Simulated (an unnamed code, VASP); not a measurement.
**One calculation of Pd, two programs**

The input INCAR:

```
ALGO = Normal
EDIFF = 1E-6
ENCUT = 500
GGA = RP
GGA_COMPAT = F
ISIF = 2
ISMEAR = -1
ISPIN = 2
LASPH = T
LCHARG = F
LMAXMIX = 4
LORBIT = 11
LREAL = F
LWAVE = F
MAGMOM = 0.5 0.5 0.5
NBANDS = 26
NELM = 200
PREC = Accurate
SIGMA = 0.05
```

Contents of KPOINTS:

```
k-points
0
Gamma
  9 9 13
```

Contents of POSCAR:

```
Pd
1.0
    4.5505460611      0.0000000000      0.0000000000
   -2.2752730306      3.9408884900      0.0000000000
    0.0000000000      0.0000000000      2.6989711876
Pd
3
Direct
    1.0000000000      1.0000000000      0.0000000000
    0.3333333333      0.6666666667      0.5000000000
    0.6666666667      0.3333333333      0.5000000000
```

Input for the unnamed code:

```yaml
crystal:
  lattice:
    - [4.5505460611, 0.0, 0.0]
    - [-2.2752730306, 3.94088849, 0.0]
    - [0.0, 0.0, 2.6989711876]
  atoms:
    - { symbol: Pd, position: [1.0, 1.0, 0.0], spin: 0.5 }
    - { symbol: Pd, position: [0.3333333333, 0.6666666667, 0.5], spin: 0.5 }
    - { symbol: Pd, position: [0.6666666667, 0.3333333333, 0.5], spin: 0.5 }
hamiltonian:
  xc: rpbe
  pseudopotentials:
    kind: paw
    paw:
      Pd: "pseudopotentials/Pd.paw"
basis:
  ecutwfc: 420
  fft_grid_basis: typed
kpoints:
  mp_grid: { grid: [9, 9, 13], shift: [0, 0, 0] }
magnetization:
  spin_polarized: true
scf:
  occupations: { method: fermi_dirac, width: 0.05 }
  lower_state_search: "off"
output:
  stress: true
```

Alike in both runs: task single point; functional RPBE; k mesh 9 × 9 × 13; occupations fermi-dirac, width 0.05 eV; collinear spin.

|  | VASP | unnamed code |
| --- | --- | --- |
| version | VASP 6.6.1 | unnamed code |
| potentials or method | VASP PAW PBE potentials, release 64 (Pd) | plane waves (420 eV) with PAW, scalar-relativistic |
| plane-wave cutoff (eV) | 500 | 420 |
| valence electrons in the cell | 30 | 54 |

The unnamed code gave:

* pressure (GPa): 0.2
* traceless stress, the component that is largest in VASP (GPa): 0.41
* net moment per atom (μB): 0.16
* size of the moment on the site where the two differ most (μB): 0.17

Q: Estimate VASP's values.

A: Pressure (GPa): 0.0; traceless stress, the component that is largest in VASP (GPa): 0.44; net moment per atom (μB): 0.17; size of the moment on the site where the two differ most (μB): 0.17.

VASP's potentials were made for PBE, not for RPBE. Site moments also hang on the region over which each program counts them. VASP's potentials hold 30 valence electrons a cell and the unnamed code's 54, so a difference there can come from the potentials and not from the codes.
